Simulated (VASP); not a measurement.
# BiO (Pm-3m) in VASP: vibrations by perturbation theory with PBEsol

Aim: the vibrations by perturbation theory of BiO with PBEsol.

All numbers are computed with VASP 6.6.1; they aren't measurements. Logs are shortened: lines on timing, memory, paths and dates and some standing lists are left out, and cuts for length are marked.

### Step 1. The cell of the first run

The structure is cubic, space group Pm-3m (No. 221). Conventional cell: a = 3.171 Å, b = 3.171 Å, c = 3.171 Å, α = 90.00°, β = 90.00°, γ = 90.00°. Bi (site symmetry m-3m) has 8 O at 2.75 Å and 6 Bi at 3.17 Å within 3.6 Å. Within 3.6 Å of O (site symmetry m-3m) lie 8 Bi at 2.75 Å and 6 O at 3.17 Å.

### Step 2. Vibrations by perturbation theory, PBEsol

INCAR

```
PREC = Accurate
ENCUT = 600
EDIFF = 1E-8
ISMEAR = 1
SIGMA = 0.2
LREAL = False
LASPH = True
NELM = 120
ALGO = Normal
ISIF = 2
LWAVE = False
LCHARG = True
GGA = PS
NBANDS = 18
IBRION = 8
NSW = 1
GGA_COMPAT = False
```

KPOINTS

```
regular mesh
0
Gamma
  10 10 10
```

POSCAR

```
BiO
1.0
    3.1711816816      0.0000000000      0.0000000000
    0.0000000000      3.1711816816      0.0000000000
    0.0000000000      0.0000000000      3.1711816816
Bi O
1 1
Direct
    0.0000000000      0.0000000000      0.0000000000
    0.5000000000      0.5000000000      0.5000000000
```

Potentials or basis: VASP PAW PBE potentials, release 64 (Bi_d, O).

Launch:

```console
$ cat potpaw_PBE.64/Bi_d/POTCAR potpaw_PBE.64/O/POTCAR > POTCAR
$ mpirun -np 1 vasp_std > vasp.out
```

OUTCAR:

```text
PREC = Accurate
   ENCUT = 600
   EDIFF = 1E-8
   ISMEAR = 1
   LREAL = False
   LASPH = True
   NELM = 120
   ISIF = 2
   GGA = PS
   IBRION = 8
   NSW = 1

 ion  position               nearest neighbor table
   1  0.000  0.000  0.000-   2 2.75   2 2.75   2 2.75   2 2.75   2 2.75   2 2.75   2 2.75   2 2.75

   2  0.500  0.500  0.500-   1 2.75   1 2.75   1 2.75   1 2.75   1 2.75   1 2.75   1 2.75   1 2.75

  LATTYP: Found a simple cubic cell.
 ALAT       =     3.1711816816

  Lattice vectors:

 A1 = (   3.1711816816,   0.0000000000,   0.0000000000)
 A2 = (   0.0000000000,   3.1711816816,   0.0000000000)
 A3 = (   0.0000000000,   0.0000000000,   3.1711816816)

Analysis of symmetry for initial positions (statically):
=====================================================================
 Subroutine PRICEL returns:
 Original cell was already a primitive cell.

 Routine SETGRP: Setting up the symmetry group for a
 simple cubic supercell.

 Subroutine GETGRP returns: Found 48 space group operations
 (whereof 48 operations were pure point group operations)
 out of a pool of 48 trial point group operations.

The static configuration has the point symmetry O_h .

Analysis of symmetry for dynamics (positions and initial velocities):
=====================================================================
 Subroutine PRICEL returns:
 Original cell was already a primitive cell.

 Routine SETGRP: Setting up the symmetry group for a
 simple cubic supercell.

 Subroutine GETGRP returns: Found 48 space group operations
 (whereof 48 operations were pure point group operations)
 out of a pool of 48 trial point group operations.

The dynamic configuration has the point symmetry O_h .

 Subroutine INISYM returns: Found 48 space group operations
 (whereof 48 operations are pure point group operations),
 and found     1 'primitive' translations

----------------------------------------------------------------------------------------

                                     Primitive cell

  volume of cell :      31.8907

  direct lattice vectors                    reciprocal lattice vectors
     3.171181682  0.000000000  0.000000000     0.315339864  0.000000000  0.000000000
     0.000000000  3.171181682  0.000000000     0.000000000  0.315339864  0.000000000
     0.000000000  0.000000000  3.171181682     0.000000000  0.000000000  0.315339864

  length of vectors
     3.171181682  3.171181682  3.171181682     0.315339864  0.315339864  0.315339864

  position of ions in fractional coordinates (direct lattice)
     0.000000000  0.000000000  0.000000000
     0.500000000  0.500000000  0.500000000

  ion indices of the primitive-cell ions
   primitive index   ion index
                 1           1
                 2           2

----------------------------------------------------------------------------------------

 KPOINTS: regular mesh

Automatic generation of k-mesh.
 Grid dimensions read from file:
 generate k-points for:   10   10   10

 Generating k-lattice:

  Cartesian coordinates                     Fractional coordinates (reciprocal lattice)
     0.031533986  0.000000000  0.000000000     0.100000000  0.000000000  0.000000000
     0.000000000  0.031533986  0.000000000     0.000000000  0.100000000  0.000000000
     0.000000000  0.000000000  0.031533986     0.000000000  0.000000000  0.100000000

  Length of vectors
     0.031533986  0.031533986  0.031533986

  Shift w.r.t. Gamma in fractional coordinates (k-lattice)
     0.000000000  0.000000000  0.000000000

 Subroutine IBZKPT returns following result:
[... 69 lines left out ...]
     AMIX_MAG =   1.60;   BMIX_MAG =  1.00
  volume/ion in A,a.u.               =      15.95       107.60
  Fermi-wavevector in a.u.,A,eV,Ry     =   1.424274  2.691487 27.600176  2.028556
  Thomas-Fermi vector in A             =   2.544782
   LORBIT       =      0    0 simple, 1 ext, 2 COOP (PROOUT), +10 PAW based schemes
   GGA     = PS    functional components
   LHFCALC =     F    Hartree Fock is set to
   AEXX    =    0.0000 exact exchange contribution
   IVDW    =     0    specifies the selected vdW correction
   LEPSILON=     F    determine dielectric tensor
   LRPA    =     F    only Hartree local field effects (RPA)
 non-spin polarized calculation
 Methfessel and Paxton  Order N= 1 SIGMA  =   0.20
  energy-cutoff  :      600.00
  volume of cell :       31.89
 maximum number of plane-waves:      1082
 NGX is ok and might be reduce to    28

--------------------------------------- Ionic step        1  -------------------------------------------

 number of electron      21.0000003 magnetization

 Free energy of the ion-electron system (eV)
  ---------------------------------------------------
  ext. energy  EPLUGINS =         0.00000000
  ---------------------------------------------------
  free energy    TOTEN  =       -10.12017905 eV

  energy without entropy =      -10.11935250  energy(sigma->0) =      -10.11990353

 E-fermi :   9.5240     XC(G=0): -11.8078

 val. band max:        9.4360355881   @ k =   0.5000   0.3000   0.3000
 cond. band min:       9.5425938546   @ k =   0.3000   0.1000   0.0000
 fundamental gap:      0.1065582664
 Fermi energy:         9.5239586167

 k-point     1 :       0.0000    0.0000    0.0000
  band No.  band energies     occupation
      1     -14.4902      2.00000
      2     -14.4902      2.00000
      3     -14.0440      2.00000
      4     -14.0440      2.00000
      5     -14.0440      2.00000
      6      -9.7093      2.00000
[... 481 lines left out ...]
      5     -14.0590      2.00000
      6      -8.9560      2.00000
[... 10 lines left out ...]
     17      23.0969      0.00000
     18      25.7710      0.00000

 [... further k-points ...]
[... 5 lines left out ...]
  --------------------------------------------------------------------------------------
  -------------------------------------------------------------------------------------
  Total       -0.0460646     -0.0460646     -0.0460646      0.0000000     -0.0000000     -0.0000000
  in kB       -2.3142711     -2.3142711     -2.3142711      0.0000000     -0.0000000     -0.0000000
  external PRESSURE =      -2.3142711 kB  Pullay stress =       0.0000000 kB

 VOLUME and BASIS-vectors are now :
 -----------------------------------------------------------------------------
  energy-cutoff  :      600.00
  volume of cell :       31.89
      direct lattice vectors                 reciprocal lattice vectors
     3.171181682  0.000000000  0.000000000     0.315339864  0.000000000  0.000000000
     0.000000000  3.171181682  0.000000000     0.000000000  0.315339864  0.000000000
     0.000000000  0.000000000  3.171181682     0.000000000  0.000000000  0.315339864

 POSITION                                       TOTAL-FORCE (eV/Angst)
 -----------------------------------------------------------------------------------
      0.00000      0.00000      0.00000         0.000000      0.000000      0.000000
      1.58559      1.58559      1.58559         0.000000      0.000000      0.000000
 -----------------------------------------------------------------------------------
    total drift:                               -0.000000      0.000000      0.000000

  FREE ENERGIE OF THE ION-ELECTRON SYSTEM (eV)
  ---------------------------------------------------
  free  energy   TOTEN  =       -10.1201790489 eV

  energy  without entropy=      -10.1193524966  energy(sigma->0) =      -10.11990353

[... ionic steps 2 to 3 ...]

--------------------------------------- Ionic step        4  -------------------------------------------

------------------------ aborting loop because EDIFF is reached ----------------------------------------

[... ionic steps 5 to 6 ...]

--------------------------------------- Ionic step        7  -------------------------------------------

 Free energy of the ion-electron system (eV)
  ---------------------------------------------------
  ---------------------------------------------------
  free energy    TOTEN  =        -0.36137381 eV

  energy without entropy =       -0.36137381

------------------------ aborting loop because EDIFF is reached ----------------------------------------

 INTERNAL STRAIN TENSOR  FOR ION    2  DIRECTION 1   (eV/Angst):
 -----------------------------------------------------------------------------
    -0.01076  0.00000 -0.00000
    -0.00000  0.00728  0.00000
    -0.00000  0.00000  0.00728

 INTERNAL STRAIN TENSOR FOR ION    2 for displacements in x,y,z  (eV/Angst):
          X           Y           Z          XY          YZ          ZX
  --------------------------------------------------------------------------------
  x     0.00000     0.00000     0.00000     0.00000     0.00000     0.00000
  y     0.00000     0.00000     0.00000     0.00000     0.00000     0.00000
  z     0.00000     0.00000     0.00000     0.00000     0.00000     0.00000

 SECOND DERIVATIVES (NOT SYMMETRIZED)
 ------------------------------------
               1X          1Y          1Z          2X          2Y          2Z
  1X     1.013415   -0.000000   -0.000000   -1.013415    0.000000    0.000000
  1Y    -0.000000    1.013415    0.000000    0.000000   -1.013415   -0.000000
  1Z     0.000000    0.000000    1.013415   -0.000000   -0.000000   -1.013415
  2X    -1.008831   -0.000000   -0.000000    1.008831    0.000000    0.000000
  2Y    -0.000000   -1.008831    0.000000    0.000000    1.008831   -0.000000
  2Z     0.000000    0.000000   -1.008831   -0.000000   -0.000000    1.008831

 Eigenvectors and eigenvalues of the dynamical matrix
 ----------------------------------------------------

   1 f  =    0.002378 THz     0.014942 2PiTHz    0.079324 cm-1     0.009835 meV
             X         Y         Z           dx          dy          dz
      0.000000  0.000000  0.000000    -0.158171   -0.861758    0.401169
      1.585591  1.585591  1.585591    -0.043865   -0.238989    0.111255
[... 21 lines left out ...]
   6 f/i=    4.073707 THz    25.595857 2PiTHz  135.884245 cm-1    16.847492 meV
             X         Y         Z           dx          dy          dz
      0.000000  0.000000  0.000000     0.267241   -0.000000   -0.000000
      1.585591  1.585591  1.585591    -0.963630    0.000000    0.000000

--------------------------------------------------------------------------------------------------------

 ELASTIC MODULI CONTR FROM IONIC RELAXATION (kBar)
 Direction    XX          YY          ZZ          XY          YZ          ZX
 --------------------------------------------------------------------------------
 XX           0.0000      0.0000      0.0000      0.0000      0.0000      0.0000
 YY           0.0000      0.0000      0.0000      0.0000      0.0000      0.0000
 ZZ           0.0000      0.0000      0.0000      0.0000      0.0000      0.0000
 XY           0.0000      0.0000      0.0000      0.0000      0.0000      0.0000
 YZ           0.0000      0.0000      0.0000      0.0000      0.0000      0.0000
 ZX           0.0000      0.0000      0.0000      0.0000      0.0000      0.0000
 --------------------------------------------------------------------------------
```

Wall time 5.2 min (1 thread of Intel Xeon 8481C, shared host); peak memory 0.34 GiB.

Results:

| Quantity | Value |
| --- | --- |
| Highest phonon frequency at Γ, LO-TO splitting left out | 0 cm⁻¹ |
| Most unstable mode | 136i cm⁻¹ |

Phonon frequencies in cm⁻¹ (negative: imaginary):
| q point | frequencies |
| --- | --- |
| (0.000, 0.000, 0.000) | -136 -136 -136 0 0 0 |

Caveat: some modes are imaginary; the PAW data sets were made with another functional, which shifts forces and pressure a little; spin-orbit coupling is left out, which moves the levels of the heavy elements.
